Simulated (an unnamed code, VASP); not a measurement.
**One calculation of BaTe, two programs**

INCAR

```
  PREC = Accurate
  ENCUT = 520
  EDIFF = 1E-6
  ISMEAR = 0
  SIGMA = 0.02
  LREAL = F
  LASPH = T
  NELM = 60
  ALGO = Normal
  ISIF = 2
  LWAVE = F
  LCHARG = F
  GGA = PE
  NBANDS = 24
```

KPOINTS

```
Automatic mesh
0
Gamma
  6 6 4
```

File POSCAR:

```
BaTe
1.0
    3.6922868733      3.6922868733      0.0000000000
   -3.6922868733      3.6922868733      0.0000000000
    0.0000000000      0.0000000000      6.9761635332
Ba Te
2 2
Direct
    0.0000000000      0.0000000000      0.0000000000
    0.5000000000      0.5000000000      0.5000000000
    0.5000000000      0.5000000000      0.0000000000
    0.0000000000      0.0000000000      0.5000000000
```

Input for the unnamed code:

```yaml
crystal:
  lattice:
    - [3.6922868733, 3.6922868733, 0.0]
    - [-3.6922868733, 3.6922868733, 0.0]
    - [0.0, 0.0, 6.9761635332]
  atoms:
    - { symbol: Ba, position: [0.0, 0.0, 0.0] }
    - { symbol: Ba, position: [0.5, 0.5, 0.5] }
    - { symbol: Te, position: [0.5, 0.5, 0.0] }
    - { symbol: Te, position: [0.0, 0.0, 0.5] }
basis:
  ecutwfc: 420
kpoints:
  mp_grid: { grid: [6, 6, 4] }
  band_path: { path: [VBM, CBM], npoints: 2 }
hamiltonian:
  xc: pbe
scf:
  occupations: { method: gaussian, width: 0.02 }
output:
  forces: true
  stress: true
  eigenvalues: true
checkpoint:
  read: start.run
  write: ck
  compress: false
  write_wavefunctions: false
  write_every: 100000
```

Alike in both runs: task single point; functional PBE; k mesh 6 × 6 × 4; occupations gaussian, width 0.02 eV; no spin polarisation.

```csv
,VASP,unnamed code
version,VASP 6.6.1,unnamed code
potentials or method,"VASP PAW PBE potentials, release 64 (Ba_sv, Te)","scalar-relativistic, plane waves, PAW"
plane-wave cutoff (eV),520,420
valence electrons in the cell,32,52
```

|  | VASP | unnamed code | unnamed code less VASP |
| --- | --- | --- | --- |
| gap on the k mesh at the Fermi level (eV) | 1.64 | 1.71 | +0.072 |
| least direct gap on the mesh (eV) | 1.64 | 1.71 | +0.072 |
| pressure (GPa) | -1.4 | -1.6 | -0.24 |
| traceless stress, the component that is largest in VASP (GPa) | 1.75 | 1.63 | -0.119 |

VASP's potentials hold 32 valence electrons a cell and the unnamed code's 52, so a difference there can come from the potentials and not from the codes.

Spin-orbit coupling is off throughout.

Cost of the runs:

|  | unnamed code | VASP |
| --- | --- | --- |
| wall time | 65 s | not given |
| run on | 1 thread | 1 core |
| processor | not recorded | Intel Xeon 8259CL |
| launch command | `dft run input.yaml --threads 1 --pin off --max-ram 1331MiB --backend cpu --events-out ev --progress --plain --runs-dir out` | `mpirun -np 1 vasp_std > vasp.out` |

Each run was timed once on a shared host, so it is rough. A run may also have computed things that aren't shown. The unnamed code was a development build. These times show the scale of the cost.
